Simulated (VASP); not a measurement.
Set up this calculation in VASP 6.6.1, as the native input.

```
Task                   : electric field gradients
Functional             : PBE
Potentials or basis    : VASP PAW PBE potentials, release 64 (Ca_sv)
Cutoff                 : 520 eV
k mesh                 : 13 × 13 × 13
Occupations            : fermi-dirac, width 0.05 eV
Spin                   : no spin polarisation
Dipole correction      : no
Further INCAR settings : ALGO = Normal; EDIFF = 1e-08; NBANDS = 11
```

The structure of Ca lies in POSCAR:

```
Ca
1.0
    3.5778710112      0.0000000000      0.0000000000
    0.0000000000      3.5778710112      0.0000000000
    0.0000000000      0.0000000000      3.5778710112
Ca
1
Direct
    0.0000000000      0.0000000000      0.0000000000
```

This isn't the form of Ca at room conditions, which is fcc.

These files were run (other wordings do the same):

INCAR

```
PREC = Accurate ; ENCUT = 520
EDIFF = 1E-8 ; ISMEAR = -1
SIGMA = 0.05 ; LREAL = False
LASPH = True ; NELM = 60
ALGO = Normal ; ISIF = 2
LWAVE = False ; LCHARG = False
GGA = PE ; LEFG = True
NBANDS = 11
```

KPOINTS

```
regular mesh
0
Gamma
  13 13 13
```

Potentials or basis: VASP PAW PBE potentials, release 64 (Ca_sv).

Command:

```sh
$ cat potpaw_PBE.64/Ca_sv/POTCAR > POTCAR
$ mpirun -np 1 vasp_std > vasp.out
```

It gave:

```json
{
  "Pressure": "-0.5 GPa",
  "Band gap on the k mesh": "zero (bands 5 and 6 overlap by 1.03 eV)",
  "Largest electric field gradient by atom": "under 0.05 V/Å² on every atom"
}
```

Wall time 29 s on 1 thread of Intel(R) Xeon(R) Platinum 8259CL CPU @ 2.50GHz (Skylake/Cascade Lake), with other jobs on the host, peak memory 0.18 GiB.
